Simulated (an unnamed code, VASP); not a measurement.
## Two plane-wave programs on TiO2

File POSCAR:

```
TiO2
1.0
    0.0000000000      2.3968272525      2.3968272525
    2.3968272525      0.0000000000      2.3968272525
    2.3968272525      2.3968272525      0.0000000000
Ti O
1 2
Direct
    0.0000000000      0.0000000000      0.0000000000
    0.2500000000      0.2500000000      0.2500000000
    0.7500000000      0.7500000000      0.7500000000
```

File INCAR.step1:

```
  PREC = Accurate
  ENCUT = 1480
  ISMEAR = 0
  SIGMA = 0.01
  LREAL = F
  LASPH = T
  NELM = 120
  NBANDS = 19
  GGA = PE
  ALGO = Normal
  EDIFF = 1E-5
  LWAVE = T
  LCHARG = F
  GGA_COMPAT = F
```

File INCAR.step2:

```
  PREC = Accurate
  ENCUT = 1480
  EDIFF = 1E-6
  ISMEAR = 0
  SIGMA = 0.01
  LREAL = F
  LASPH = T
  NELM = 120
  ALGO = Normal
  ISIF = 2
  LWAVE = F
  LCHARG = T
  METAGGA = R2SCAN
  LMIXTAU = T
  LELF = T
  LVHAR = T
  NBANDS = 19
  ISTART = 1
  GGA_COMPAT = F
```

File KPOINTS:

```
regular mesh
0
Gamma
  10 10 10
```

Input for the unnamed code:

```yaml
crystal:
  lattice:
    - [0.0, 2.3968272525, 2.3968272525]
    - [2.3968272525, 0.0, 2.3968272525]
    - [2.3968272525, 2.3968272525, 0.0]
  atoms:
    - { symbol: Ti, position: [0.0, 0.0, 0.0] }
    - { symbol: O, position: [0.25, 0.25, 0.25] }
    - { symbol: O, position: [0.75, 0.75, 0.75] }
kpoints:
  mp_grid: { grid: [10, 10, 10] }
  band_path:
    path:
      - [0.0, 0.0, 0.0]
      - [0.5, 0.0, 0.5]
      - [0.625, 0.25, 0.625]
      - [0.375, 0.375, 0.75]
      - [0.5, 0.5, 0.5]
      - [0.5, 0.25, 0.75]
      - [0.0, 0.5, 0.5]
    npoints: 1
hamiltonian:
  xc: r2scan
scf:
  occupations: { method: fixed }
  n_extra_bands: 4
output:
  forces: true
  stress: true
  eigenvalues: true
```

Alike in both runs: task single point; functional r2SCAN; k mesh 10 × 10 × 10; no spin polarisation.

```csv
,VASP,unnamed code
version,VASP 6.6.1,unnamed code
potentials or method,"VASP PAW PBE potentials, release 64 (Ti_sv, O_h)","plane waves, PAW"
plane-wave cutoff (eV),1480,500
occupations,"gaussian, width 0.01 eV",fixed
valence electrons in the cell,24,24
```

The unnamed code gave:

* gap on the k mesh at the Fermi level (eV): 1.51
* pressure (GPa): 0.0

Question: What did VASP give for the same quantities?

Answer: gap on the k mesh at the Fermi level (eV): 1.55; pressure (GPa): 1.4.

VASP's potentials were made for PBE, not for r2SCAN.

Run times:

|  | unnamed code | VASP |
| --- | --- | --- |
| wall time | 16 s | not given |
| run on | 2 threads | 1 core |
| processor | not recorded | Intel Xeon Platinum 8375C (Ice Lake) |
| launch command | `dft run input.yaml --threads 2 --pin off --max-ram 2211MiB --backend cpu --events-out ev --progress --plain --runs-dir out` | `mpirun -np 1 vasp_std > vasp.out` |

Each time is that of a single run on a shared host, so it is rough. A run may also have computed things that aren't shown. The unnamed code was a development build. These times show the scale of the cost.
